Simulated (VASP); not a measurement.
Input of a VASP 6.6.1 run:

INCAR

```
SYSTEM = SrScZn4B2
PREC     = Accurate       ! precision mode
ENCUT    = 520            ! plane-wave cutoff, eV
EDIFF    = 1E-6           ! SCF threshold, eV
ISMEAR   = 0              ! smearing method
SIGMA    = 0.1            ! smearing width, eV
LREAL    = .FALSE.        ! projectors in reciprocal space
LASPH    = .TRUE.         ! aspherical terms in the spheres
NELM     = 80             ! most SCF steps
ALGO     = Fast           ! electronic algorithm
ISIF     = 2              ! what is computed and relaxed
LWAVE    = .FALSE.        ! write WAVECAR
LCHARG   = .TRUE.         ! write CHGCAR
GGA      = PE             ! functional
LELF     = .TRUE.         ! ELF
LVHAR    = .TRUE.       
NBANDS   = 48             ! bands
```

KPOINTS

```
Automatic mesh
0
G
  12 12 4
  0 0 0
```

The input POSCAR:

```
SrScZn4B2
1.0
    3.2637437640      0.0000000000      0.0000000000
    0.0000000000      3.2637437640      0.0000000000
    0.0000000000      0.0000000000     13.5031638107
Sr Sc Zn B
1 1 4 2
Direct
    0.5000000000      0.5000000000      0.1150580746
    0.5000000000      0.5000000000      0.8178207284
    0.0000000000      0.0000000000      0.9446829158
    0.0000000000      0.0000000000      0.2944782027
    0.0000000000      0.0000000000      0.4854162915
    0.0000000000      0.0000000000      0.6824468591
    0.5000000000      0.5000000000      0.5191215803
    0.5000000000      0.5000000000      0.6409753474
```

Potentials or basis: VASP PAW PBE potentials, release 64 (Sr_sv, Sc_sv, Zn, B).

The run is started by

```console
$ cat potpaw_PBE.64/Sr_sv/POTCAR potpaw_PBE.64/Sc_sv/POTCAR potpaw_PBE.64/Zn/POTCAR potpaw_PBE.64/B/POTCAR > POTCAR
$ mpirun -np 1 vasp_std > vasp.out
```

(1) Estimate the pressure.

(2) Estimate the largest force.

(3) What does it give for the band gap on the k mesh?

## Answers

(1) 0.2 GPa.

(2) 0.021 eV/Å.

(3) zero (an odd number of electrons rules out a gap without spin polarisation).

The PBE single point behind this (8 atoms in its input) took 9.7 min (wall time) on one MPI rank of Intel Xeon 6975P-C (Granite Rapids). The host was shared with other jobs, which can slow a run.
